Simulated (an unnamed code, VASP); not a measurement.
**Na4H: VASP beside the unnamed code**

The input INCAR:

```
PREC     = Accurate       # precision mode
ENCUT    = 520            # plane-wave cutoff, eV
EDIFF    = 1E-6           # SCF threshold, eV
ISMEAR   = 0              # smearing method
SIGMA    = 0.1            # smearing width, eV
LREAL    = F              # projectors in reciprocal space
LASPH    = T              # aspherical terms in the spheres
NELM     = 60             # most SCF steps
ALGO     = Normal         # electronic algorithm
ISIF     = 2              # what is computed and relaxed
LWAVE    = F              # write WAVECAR
LCHARG   = F              # write CHGCAR
LDIPOL   = T            
IDIPOL   = 3            
DIPOL    = 0.5 0.5 0.283
GGA      = PE             # functional
NBANDS   = 40             # bands
```

KPOINTS

```
regular mesh
0
Gamma
  4 4 1
```

The input POSCAR:

```
Na4H
1.0
    7.2665057608      0.0000000000      0.0000000000
   -2.4221685869      6.8509273320      0.0000000000
    0.0000000000      0.0000000000     20.9665385532
Na H
8 2
Direct
    0.2500000000      0.2500000000      0.1907801800
    0.2500000000      0.7500000000      0.1907801800
    0.7500000000      0.2500000000      0.1907801800
    0.7500000000      0.7500000000      0.1907801800
    0.0000000000      0.0000000000      0.3322693699
    0.0000000000      0.5000000000      0.3322693699
    0.5000000000      0.0000000000      0.3322693699
    0.5000000000      0.5000000000      0.3322693699
   -0.0447257610      0.7500000000      0.3689945545
    0.0447257610      0.7500000000      0.3689945545
```

Input for the unnamed code:

```yaml
crystal:
  lattice:
    - [7.2665057608, 0.0, 0.0]
    - [-2.4221685869, 6.850927332, 0.0]
    - [0.0, 0.0, 20.9665385532]
  atoms:
    - { symbol: Na, position: [0.25, 0.25, 0.19078018] }
    - { symbol: Na, position: [0.25, 0.75, 0.19078018] }
    - { symbol: Na, position: [0.75, 0.25, 0.19078018] }
    - { symbol: Na, position: [0.75, 0.75, 0.19078018] }
    - { symbol: Na, position: [0.0, 0.0, 0.3322693699] }
    - { symbol: Na, position: [0.0, 0.5, 0.3322693699] }
    - { symbol: Na, position: [0.5, 0.0, 0.3322693699] }
    - { symbol: Na, position: [0.5, 0.5, 0.3322693699] }
    - { symbol: H, position: [-0.044725761, 0.75, 0.3689945545] }
    - { symbol: H, position: [0.044725761, 0.75, 0.3689945545] }
basis:
  ecutwfc: 420
kpoints:
  mp_grid: { grid: [4, 4, 1] }
hamiltonian:
  xc: pbe
scf:
  occupations: { method: gaussian, width: 0.1 }
output:
  forces: true
  eigenvalues: true
efield:
  axis: 3
  dipole_correction: true
  ramp_width: 0.04
```

Alike in both runs: task single point; functional PBE; k mesh 4 × 4 × 1; occupations gaussian, width 0.1 eV; no spin polarisation.

```csv
,VASP,unnamed code
version,VASP 6.6.1,unnamed code
potentials or method,"VASP PAW PBE potentials, release 64 (Na_pv, H)","scalar-relativistic, plane waves, PAW"
plane-wave cutoff (eV),520,420
valence electrons in the cell,58,74
```

```csv
,VASP,unnamed code,unnamed code less VASP
gap on the k mesh at the Fermi level (eV),none,none,-
rms of the force components (eV/Å),1.409,1.399,-0.0096
```

Atom by atom the forces differ by 0.010 eV/Å (rms over components). A gap of «none» marks a metal or a gap that the smearing closes. VASP's potentials hold 58 valence electrons a cell and the unnamed code's 74, so a difference there can come from the potentials and not from the codes.

How long it took:

|  | VASP | unnamed code |
| --- | --- | --- |
| wall time | not given | 6.4 s |
| run on | 1 core | 4 threads |
| processor | Intel Xeon Platinum 8488C (Sapphire Rapids) | Arm Neoverse V2 |
| launch command | `mpirun -np 1 vasp_std > vasp.out` | `dft run input.yaml --threads 4 --pin off --max-ram 12288MiB --backend cpu --events-out ev --progress --plain --runs-dir out` |

Each time is that of a single run on a host shared with other jobs, which can slow it. A time includes anything else that the run computed. The unnamed code was a development build.
